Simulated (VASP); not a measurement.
# K2PtC6N6 (P-31m) in VASP: a series of runs

The runs below take K2PtC6N6 through electric field gradients, with PBE, PBEsol.

Program: VASP 6.6.1. These are calculated values, not measurements. Logs are shortened: lines on timing, memory, paths and dates and some standing lists are left out, and cuts for length are marked.

### 1 The cell of the first run

Symmetry: P-31m, No. 162, trigonal system. Conventional cell: a = 7.393 Å, b = 7.393 Å, c = 6.661 Å, α = 90.00°, β = 90.00°, γ = 120.00°. Within 3.7 Å of K (site symmetry 32) lie 6 N at 2.84 Å and 6 C at 3.67 Å. Pt (site symmetry -3m) has 6 C at 2.01 Å within 2.7 Å. Within 1.5 Å of C (site symmetry m) lie 1 N at 1.13 Å. Within 1.5 Å of N (site symmetry m) lie 1 C at 1.13 Å.

### 2 Electric field gradients, PBE

Input file INCAR:

```
PREC = Accurate
ENCUT = 520
EDIFF = 1E-8
ISMEAR = -1
SIGMA = 0.05
LREAL = Auto
LASPH = T
NELM = 60
ALGO = Normal
ISIF = 2
LWAVE = F
LCHARG = F
GGA = PE
LEFG = T
NBANDS = 54
```

Input file KPOINTS:

```
Automatic mesh
0
Gamma
  5 5 5
```

Input file POSCAR:

```
K2PtC6N6
1.0
    7.3927988720      0.0000000000      0.0000000000
   -3.6963994360      6.4023516282      0.0000000000
    0.0000000000      0.0000000000      6.6613000000
K Pt C N
2 1 6 6
Direct
    0.3333333333      0.6666666667      0.5000000000
    0.6666666667      0.3333333333      0.5000000000
    0.0000000000      0.0000000000      0.0000000000
    0.2222000000      0.2222000000      0.1748000000
    0.7778000000      0.0000000000      0.1748000000
    0.0000000000      0.7778000000      0.1748000000
    0.7778000000      0.7778000000      0.8252000000
    0.0000000000      0.2222000000      0.8252000000
    0.2222000000      0.0000000000      0.8252000000
    0.3460000000      0.3460000000      0.2753000000
    0.6540000000      0.0000000000      0.2753000000
    0.0000000000      0.6540000000      0.2753000000
    0.6540000000      0.6540000000      0.7247000000
    0.0000000000      0.3460000000      0.7247000000
    0.3460000000      0.0000000000      0.7247000000
```

Potentials or basis: VASP PAW PBE potentials, release 64 (K_sv, Pt, C, N).

Started as:

```sh
$ cat potpaw_PBE.64/K_sv/POTCAR potpaw_PBE.64/Pt/POTCAR potpaw_PBE.64/C/POTCAR potpaw_PBE.64/N/POTCAR > POTCAR
$ mpirun -np 1 vasp_std > vasp.out
```

OUTCAR:

```text
PREC = Accurate
   ENCUT = 520
   EDIFF = 1E-8
   ISMEAR = -1
   LREAL = Auto
   LASPH = T
   NELM = 60
   ISIF = 2
   GGA = PE

 ion  position               nearest neighbor table
   1  0.333  0.667  0.500-
   2  0.667  0.333  0.500-
   3  0.000  0.000  0.000-   4 2.01   6 2.01   7 2.01   8 2.01   5 2.01   9 2.01
   4  0.222  0.222  0.175-  10 1.13   3 2.01
   5  0.778  0.000  0.175-  11 1.13   3 2.01
   6  0.000  0.778  0.175-  12 1.13   3 2.01
   7  0.778  0.778  0.825-  13 1.13   3 2.01
   8  0.000  0.222  0.825-  14 1.13   3 2.01
   9  0.222  0.000  0.825-  15 1.13   3 2.01
  10  0.346  0.346  0.275-   4 1.13
  11  0.654  0.000  0.275-   5 1.13
  12  0.000  0.654  0.275-   6 1.13
  13  0.654  0.654  0.725-   7 1.13
  14  0.000  0.346  0.725-   8 1.13
  15  0.346  0.000  0.725-   9 1.13

  LATTYP: Found a hexagonal cell.
 ALAT       =     7.3927988720
 C/A-ratio  =     0.9010525128

  Lattice vectors:

 A1 = (   7.3927988720,   0.0000000000,   0.0000000000)
 A2 = (  -3.6963994360,   6.4023516282,   0.0000000000)
 A3 = (   0.0000000000,   0.0000000000,   6.6613000000)

Analysis of symmetry for initial positions (statically):
=====================================================================
 Subroutine PRICEL returns:
 Original cell was already a primitive cell.

 Routine SETGRP: Setting up the symmetry group for a
 hexagonal supercell.

 Subroutine GETGRP returns: Found 12 space group operations
 (whereof 12 operations were pure point group operations)
 out of a pool of 24 trial point group operations.

The static configuration has the point symmetry D_3d.

Analysis of symmetry for dynamics (positions and initial velocities):
=====================================================================
 Subroutine PRICEL returns:
 Original cell was already a primitive cell.

 Routine SETGRP: Setting up the symmetry group for a
 hexagonal supercell.

 Subroutine GETGRP returns: Found 12 space group operations
 (whereof 12 operations were pure point group operations)
 out of a pool of 24 trial point group operations.

The dynamic configuration has the point symmetry D_3d.

 Subroutine INISYM returns: Found 12 space group operations
[... 1258 lines left out ...]
     -0.00000      4.26823      3.33065        -0.000000     -0.000000     -0.000000
      3.69640      2.13412      3.33065        -0.000000     -0.000000      0.000000
      0.00000      0.00000      0.00000        -0.000000      0.000000      0.000000
      0.82134      1.42260      1.16440        -1.704534     -2.952340     -2.486510
      5.75012      0.00000      1.16440         3.409069      0.000000     -2.486510
     -2.87506      4.97975      1.16440        -1.704534      2.952340     -2.486510
      2.87506      4.97975      5.49690         1.704534      2.952340      2.486510
     -0.82134      1.42260      5.49690         1.704534     -2.952340      2.486510
      1.64268      0.00000      5.49690        -3.409069     -0.000000      2.486510
      1.27895      2.21521      1.83386         1.716005      2.972208      2.492929
      4.83489      0.00000      1.83386        -3.432010      0.000000      2.492929
     -2.41745      4.18714      1.83386         1.716005     -2.972208      2.492929
      2.41745      4.18714      4.82744        -1.716005     -2.972208     -2.492929
     -1.27895      2.21521      4.82744        -1.716005      2.972208     -2.492929
      2.55791      0.00000      4.82744         3.432010     -0.000000     -2.492929
 -----------------------------------------------------------------------------------
    total drift:                               -0.000000      0.000000      0.000000

  FREE ENERGIE OF THE ION-ELECTRON SYSTEM (eV)
  ---------------------------------------------------
  free  energy   TOTEN  =      -112.8623830409 eV

  energy  without entropy=     -112.8623830409  energy(sigma->0) =     -112.86238304

 Electric field gradients (V/A^2)
---------------------------------------------------------------------
 ion       V_xx      V_yy      V_zz      V_xy      V_xz      V_yz
---------------------------------------------------------------------
   1      -4.209    -4.209     8.417    -0.000    -0.000    -0.000
   2      -4.209    -4.209     8.417    -0.000    -0.000    -0.000
   3       3.278     3.277    -6.555    -0.001     0.000     0.000
   4      14.896   -12.538    -2.357   -23.758   -18.963   -32.844
   5     -26.254    28.611    -2.357    -0.001    37.926     0.000
   6      14.896   -12.538    -2.357    23.757   -18.963    32.845
   7      14.896   -12.538    -2.357   -23.758   -18.963   -32.844
   8      14.896   -12.538    -2.357    23.757   -18.963    32.845
   9     -26.254    28.611    -2.357    -0.001    37.926     0.000
  10      23.165   -21.133    -2.032   -38.362   -32.457   -56.217
  11     -43.279    45.311    -2.032    -0.001    64.914    -0.000
  12      23.164   -21.132    -2.032    38.360   -32.457    56.217
  13      23.165   -21.133    -2.032   -38.362   -32.457   -56.217
  14      23.164   -21.132    -2.032    38.360   -32.457    56.217
  15     -43.279    45.311    -2.032    -0.001    64.914    -0.000
---------------------------------------------------------------------

 Electric field gradients after diagonalization (V/A^2)
 (convention: |V_zz| > |V_xx| > |V_yy|)
----------------------------------------------------------------------
 ion       V_xx      V_yy      V_zz     asymmetry (V_yy - V_xx)/ V_zz
----------------------------------------------------------------------
   1      -4.209    -4.209     8.417       0.000
   2      -4.209    -4.209     8.417       0.000
   3       3.278     3.277    -6.555       0.000
   4      28.613    25.457   -54.070       0.058
   5      28.611    25.457   -54.069       0.058
   6      28.611    25.457   -54.069       0.058
   7      28.613    25.457   -54.070       0.058
   8      28.611    25.457   -54.069       0.058
   9      28.611    25.457   -54.069       0.058
  10      45.455    45.313   -90.768       0.002
  11      45.456    45.311   -90.767       0.002
  12      45.456    45.311   -90.767       0.002
  13      45.455    45.313   -90.768       0.002
  14      45.456    45.311   -90.767       0.002
  15      45.456    45.311   -90.767       0.002
----------------------------------------------------------------------

           NMR quadrupolar parameters

 Cq : quadrupolar parameter    Cq=e*Q*V_zz/h
 eta: asymmetry parameters     (V_yy - V_xx)/ V_zz
 Q  : nuclear electric quadrupole moment in mb (millibarn)
----------------------------------------------------------------------
 ion       Cq(MHz)       eta       Q (mb)
----------------------------------------------------------------------
   1       0.020       0.000       1.000
   2       0.020       0.000       1.000
   3      -0.016       0.000       1.000
   4      -0.131       0.058       1.000
   5      -0.131       0.058       1.000
   6      -0.131       0.058       1.000
   7      -0.131       0.058       1.000
   8      -0.131       0.058       1.000
   9      -0.131       0.058       1.000
  10      -0.219       0.002       1.000
  11      -0.219       0.002       1.000
  12      -0.219       0.002       1.000
  13      -0.219       0.002       1.000
  14      -0.219       0.002       1.000
  15      -0.219       0.002       1.000
----------------------------------------------------------------------
```

OSZICAR:

```text
N       E                     dE             d eps       ncg     rms          rms(c)
DAV:   1     0.575891070942E+03    0.57589E+03   -0.38118E+04  2052   0.133E+03
DAV:   2    -0.737936231782E+02   -0.64968E+03   -0.63280E+03  2768   0.332E+02
DAV:   3    -0.131950422451E+03   -0.58157E+02   -0.57794E+02  2752   0.981E+01
[... 13 lines left out ...]
DAV:  17    -0.112862382984E+03   -0.26681E-06   -0.71882E-08  2528   0.138E-03    0.541E-04
DAV:  18    -0.112862383039E+03   -0.55592E-07   -0.18993E-08  1880   0.679E-04    0.186E-04
DAV:  19    -0.112862383057E+03   -0.17677E-07   -0.50372E-09  1736   0.346E-04    0.127E-04
DAV:  20    -0.112862383045E+03    0.12030E-07   -0.80875E-10  1664   0.146E-04    0.458E-05
DAV:  21    -0.112862383041E+03    0.38972E-08   -0.38249E-10  1552   0.785E-05
   1 F= -.11286238E+03 E0= -.11286238E+03  d E =-.147222E-10
```

stdout:

```text
POSCAR found type information on POSCAR K PtC N
 POSCAR found :  4 types and      15 ions
 scaLAPACK will be used
 LDA part: xc-table for (Slater+PW92), standard interpolation
 POSCAR, INCAR and KPOINTS ok, starting setup
 FFT: planning ... GRIDC
 FFT: planning ... GRID_SOFT
 FFT: planning ... GRID
 WAVECAR not read
 entering main loop
ion   1

ion   2

ion   3

ion   4
     0.0000266    19.0820920    26.8774353     1.3912754    15.5176945   -11.0170510
     0.0000367    19.0820920    26.8774353     1.3912753    15.5176945   -11.0170509
     0.0000505    19.0820918    26.8774351     1.3912753    15.5176944   -11.0170509
     0.0000695    19.0820916    26.8774347     1.3912753    15.5176942   -11.0170507

     0.0000266    29.6074779    41.5735601     2.2645106    24.0025061   -17.0938853
     0.0000367    29.6074763    41.5735578     2.2645105    24.0025048   -17.0938844
     0.0000505    29.6074735    41.5735540     2.2645102    24.0025026   -17.0938828
     0.0000695    29.6074689    41.5735475     2.2645098    24.0024988   -17.0938801

ion   5
[... 71 lines left out ...]
ion  14
     0.0000281   -22.2685439   -32.8803967     0.9805739    18.9835059   -12.8567498
     0.0000381   -22.2685438   -32.8803965     0.9805739    18.9835058   -12.8567497
     0.0000517   -22.2685436   -32.8803963     0.9805739    18.9835056   -12.8567496
     0.0000701   -22.2685432   -32.8803958     0.9805739    18.9835053   -12.8567494

     0.0000281   -44.4773706   -65.4059386     1.9550914    37.7621363   -25.6790219
     0.0000381   -44.4773664   -65.4059326     1.9550913    37.7621328   -25.6790195
     0.0000517   -44.4773595   -65.4059224     1.9550910    37.7621269   -25.6790155
     0.0000701   -44.4773481   -65.4059057     1.9550905    37.7621173   -25.6790089

ion  15
```

It took 8.5 min on 1 thread of Intel Xeon Platinum 8488C (Sapphire Rapids), shared host; peak memory 0.51 GiB.

Results:

| Quantity | Value |
| --- | --- |
| Free energy | -112.8624 eV |
| Pressure | 5.6 GPa |
| Largest force | 4.242 eV/Å |
| Band gap on the k mesh | 5.88 eV (least direct gap 5.89 eV) |
| Largest electric field gradient by atom | K +8.4; Pt -6.6; C -54.1; N -90.8 V/Å² |

Forces in eV/Å, atoms in the order of the input:
```
K    0.000  0.000  0.000
K    0.000  0.000  0.000
Pt   0.000  0.000  0.000
C   -1.705 -2.952 -2.487
C    3.409  0.000 -2.487
C   -1.705  2.952 -2.487
C    1.705  2.952  2.487
C    1.705 -2.952  2.487
C   -3.409  0.000  2.487
N    1.716  2.972  2.493
N   -3.432  0.000  2.493
N    1.716 -2.972  2.493
N   -1.716 -2.972 -2.493
N   -1.716  2.972 -2.493
N    3.432  0.000 -2.493
```

Electric field gradients, principal values (V/Å²):
| atom | least | middle | greatest (by size) |
| --- | --- | --- | --- |
| 1 K | -4.209 | -4.209 | 8.417 |
| 2 K | -4.209 | -4.209 | 8.417 |
| 3 Pt | 3.277 | 3.278 | -6.555 |
| 4 C | 25.457 | 28.613 | -54.070 |
| 5 C | 25.457 | 28.611 | -54.069 |
| 6 C | 25.457 | 28.611 | -54.069 |
| 7 C | 25.457 | 28.613 | -54.070 |
| 8 C | 25.457 | 28.611 | -54.069 |
| 9 C | 25.457 | 28.611 | -54.069 |
| 10 N | 45.313 | 45.455 | -90.768 |
| 11 N | 45.311 | 45.456 | -90.767 |
| 12 N | 45.311 | 45.456 | -90.767 |
| 13 N | 45.313 | 45.455 | -90.768 |
| 14 N | 45.311 | 45.456 | -90.767 |
| 15 N | 45.311 | 45.456 | -90.767 |

Caveat: the cell stands under pressure; without QUAD_EFG the Cq values of the log hold for a quadrupole moment of 1 mb, not for the nuclei; spin-orbit coupling is left out, which moves the levels of the heavy elements; forces of over 1 eV/Å act on the atoms, so gaps and moduli don't describe the material at rest.

### 3 Electric field gradients, PBEsol

Input file INCAR:

```
ALGO = Normal
EDIFF = 1E-8
ENCUT = 520
GGA = PS
GGA_COMPAT = F
ISIF = 2
ISMEAR = -1
LASPH = T
LCHARG = F
LEFG = T
LREAL = Auto
LWAVE = F
NBANDS = 58
NELM = 120
PREC = Accurate
SIGMA = 0.05
```

Input file KPOINTS:

```
k-points
0
Gamma
  5 5 5
```

Input file POSCAR:

```
K2PtC6N6
1.0
    7.3927988720      0.0000000000      0.0000000000
   -3.6963994360      6.4023516282      0.0000000000
    0.0000000000      0.0000000000      6.6613000000
K Pt C N
2 1 6 6
Direct
    0.3333333333      0.6666666667      0.5000000000
    0.6666666667      0.3333333333      0.5000000000
    0.0000000000      0.0000000000      0.0000000000
    0.2230062416      0.2230062416      0.1739738714
    0.7769937584      0.0000000000      0.1739738714
    0.0000000000      0.7769937584      0.1739738714
    0.7769937584      0.7769937584      0.8260261286
    0.0000000000      0.2230062416      0.8260261286
    0.2230062416      0.0000000000      0.8260261286
    0.3513219900      0.3513219900      0.2750804217
    0.6486780100      0.0000000000      0.2750804217
    0.0000000000      0.6486780100      0.2750804217
    0.6486780100      0.6486780100      0.7249195783
    0.0000000000      0.3513219900      0.7249195783
    0.3513219900      0.0000000000      0.7249195783
```

Potentials or basis: VASP PAW PBE potentials, release 64 (K_sv, Pt_sv_GW, C, N).

Started as:

```sh
$ cat potpaw_PBE.64/K_sv/POTCAR potpaw_PBE.64/Pt_sv_GW/POTCAR potpaw_PBE.64/C/POTCAR potpaw_PBE.64/N/POTCAR > POTCAR
$ mpirun -np 1 vasp_std > vasp.out
```

OUTCAR:

```text
EDIFF = 1E-8
   ENCUT = 520
   GGA = PS
   ISIF = 2
   ISMEAR = -1
   LASPH = T
   LREAL = Auto
   NELM = 120
   PREC = Accurate

 ion  position               nearest neighbor table
   1  0.333  0.667  0.500-
   2  0.667  0.333  0.500-
   3  0.000  0.000  0.000-   4 2.02   6 2.02   7 2.02   8 2.02   5 2.02   9 2.02
   4  0.223  0.223  0.174-  10 1.16   3 2.02
   5  0.777  0.000  0.174-  11 1.16   3 2.02
   6  0.000  0.777  0.174-  12 1.16   3 2.02
   7  0.777  0.777  0.826-  13 1.16   3 2.02
   8  0.000  0.223  0.826-  14 1.16   3 2.02
   9  0.223  0.000  0.826-  15 1.16   3 2.02
  10  0.351  0.351  0.275-   4 1.16
  11  0.649  0.000  0.275-   5 1.16
  12  0.000  0.649  0.275-   6 1.16
  13  0.649  0.649  0.725-   7 1.16
  14  0.000  0.351  0.725-   8 1.16
  15  0.351  0.000  0.725-   9 1.16

  LATTYP: Found a hexagonal cell.
[... 1423 lines left out ...]
   2      -3.588    -3.588     7.176       0.000
   3       0.768     0.768    -1.536       0.000
   4      27.649    24.331   -51.980       0.064
   5      27.648    24.331   -51.980       0.064
   6      27.648    24.331   -51.980       0.064
   7      27.649    24.331   -51.980       0.064
   8      27.648    24.331   -51.980       0.064
   9      27.648    24.331   -51.980       0.064
  10      41.277    41.145   -82.422       0.002
  11      41.278    41.144   -82.422       0.002
  12      41.278    41.144   -82.422       0.002
  13      41.277    41.145   -82.422       0.002
  14      41.278    41.144   -82.422       0.002
  15      41.278    41.144   -82.422       0.002
----------------------------------------------------------------------

           NMR quadrupolar parameters

 Cq : quadrupolar parameter    Cq=e*Q*V_zz/h
 eta: asymmetry parameters     (V_yy - V_xx)/ V_zz
 Q  : nuclear electric quadrupole moment in mb (millibarn)
----------------------------------------------------------------------
 ion       Cq(MHz)       eta       Q (mb)
----------------------------------------------------------------------
   1       0.017       0.000       1.000
   2       0.017       0.000       1.000
   3      -0.004       0.000       1.000
   4      -0.126       0.064       1.000
   5      -0.126       0.064       1.000
   6      -0.126       0.064       1.000
   7      -0.126       0.064       1.000
   8      -0.126       0.064       1.000
   9      -0.126       0.064       1.000
  10      -0.199       0.002       1.000
  11      -0.199       0.002       1.000
  12      -0.199       0.002       1.000
  13      -0.199       0.002       1.000
  14      -0.199       0.002       1.000
  15      -0.199       0.002       1.000
----------------------------------------------------------------------
```

OSZICAR:

```text
N       E                     dE             d eps       ncg     rms          rms(c)
DAV:   1     0.745773904488E+03    0.74577E+03   -0.43805E+04  2236   0.138E+03
DAV:   2    -0.722133070604E+02   -0.81799E+03   -0.79764E+03  2808   0.387E+02
DAV:   3    -0.139766976766E+03   -0.67554E+02   -0.67061E+02  2928   0.109E+02
[... 13 lines left out ...]
DAV:  17    -0.117473382968E+03   -0.50081E-06   -0.18939E-06  2844   0.569E-03    0.242E-03
DAV:  18    -0.117473383091E+03   -0.12338E-06   -0.19869E-07  3032   0.200E-03    0.103E-03
DAV:  19    -0.117473383129E+03   -0.38063E-07   -0.28989E-08  2488   0.700E-04    0.408E-04
DAV:  20    -0.117473383160E+03   -0.31358E-07   -0.75777E-09  1952   0.385E-04    0.160E-04
DAV:  21    -0.117473383165E+03   -0.48840E-08   -0.21245E-09  1662   0.178E-04
   1 F= -.11747338E+03 E0= -.11747338E+03  d E =-.260094E-12
```

stdout:

```text
POSCAR found type information on POSCAR K PtC N
 POSCAR found :  4 types and      15 ions
 scaLAPACK will be used
 -----------------------------------------------------------------------------
|                                                                             |
|                                                                             |
|     You enforced a specific xc type in the INCAR file but a different       |
|     I HOPE YOU KNOW WHAT YOU ARE DOING!                                     |
|                                                                             |
 -----------------------------------------------------------------------------

 LDA part: xc-table for (Slater+PW92), standard interpolation
 POSCAR, INCAR and KPOINTS ok, starting setup
 FFT: planning ... GRIDC
 FFT: planning ... GRID_SOFT
 FFT: planning ... GRID
 WAVECAR not read
 entering main loop
ion   1

ion   2

ion   3
[... 90 lines left out ...]
     0.0000281   -40.8987132   -58.6785371     0.3564111    33.8780692   -23.6128831
     0.0000381   -40.8987095   -58.6785317     0.3564111    33.8780661   -23.6128809
     0.0000517   -40.8987032   -58.6785228     0.3564110    33.8780609   -23.6128773
     0.0000701   -40.8986929   -58.6785081     0.3564109    33.8780524   -23.6128714

ion  15
```

Wall time 6.7 min (1 thread of Intel Xeon 6975P-C (Granite Rapids), shared host); peak memory 0.52 GiB.

What came out:

```yaml
Free_energy: -117.4734 eV
Pressure: -0.2 GPa
Largest_force: 0.688 eV/Å
Band_gap_on_the_k_mesh: 5.68 eV (least direct gap 5.69 eV)
Largest_electric_field_gradient_by_atom: K +7.2; Pt -1.5; C -52.0; N -82.4 V/Å²
```

Forces on the atoms (eV/Å):
```
K    0.000  0.000  0.000
K    0.000  0.000  0.000
Pt   0.000  0.000  0.000
C   -0.283 -0.490 -0.391
C    0.566  0.000 -0.391
C   -0.283  0.490 -0.391
C    0.283  0.490  0.391
C    0.283 -0.490  0.391
C   -0.566  0.000  0.391
N    0.149  0.258  0.239
N   -0.298  0.000  0.239
N    0.149 -0.258  0.239
N   -0.149 -0.258 -0.239
N   -0.149  0.258 -0.239
N    0.298  0.000 -0.239
```

Electric field gradients, principal values (V/Å²):
```
atom   least  middle  greatest (by size)
 1 K  -3.588  -3.588               7.176
 2 K  -3.588  -3.588               7.176
3 Pt   0.768   0.768              -1.536
 4 C  24.331  27.649             -51.980
 5 C  24.331  27.648             -51.980
 6 C  24.331  27.648             -51.980
 7 C  24.331  27.649             -51.980
 8 C  24.331  27.648             -51.980
 9 C  24.331  27.648             -51.980
10 N  41.145  41.277             -82.422
11 N  41.144  41.278             -82.422
12 N  41.144  41.278             -82.422
13 N  41.145  41.277             -82.422
14 N  41.144  41.278             -82.422
15 N  41.144  41.278             -82.422
```

Caveat: without QUAD_EFG the Cq values of the log hold for a quadrupole moment of 1 mb, not for the nuclei; the PAW data sets were made with another functional, which shifts forces and pressure a little; spin-orbit coupling is left out, which moves the levels of the heavy elements.
